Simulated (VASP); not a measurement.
AlP, 2 atoms in the cell. Symmetry: F-43m, No. 216, cubic system. Conventional cell: a = 5.479 Å, b = 5.479 Å, c = 5.479 Å, α = 90.00°, β = 90.00°, γ = 90.00°. Within 3.1 Å of Al (site symmetry -43m) lie 4 P at 2.37 Å. P (site symmetry -43m) has 4 Al at 2.37 Å within 3.1 Å. 

```yaml
Program: VASP 6.6.1
Task: single point
Functional: PBEsol
Potentials_or_basis: VASP PAW PBE potentials, release 64 (Al, P)
Cutoff: 500 eV
k_mesh: 4 × 4 × 4
Occupations: gaussian, width 0.01 eV
Spin: no spin polarisation
Dipole_correction: no
Further_INCAR_settings: ALGO = Normal; EDIFF = 1e-06; NBANDS = 11
```

Potentials or basis: VASP PAW PBE potentials, release 64 (Al, P).

Command:

```console
$ cat potpaw_PBE.64/Al/POTCAR potpaw_PBE.64/P/POTCAR > POTCAR
$ mpirun -np 1 vasp_std > vasp.out
```

Hardware: 1 thread of AMD EPYC 7R13, with other jobs on the host.

**Question.** Estimate the wall time of this run.

**Answer.** It took 8.2 s on 1 thread of AMD EPYC 7R13 (shared host), peak memory 0.12 GiB. Counts: scf iterations 12, k points 8.
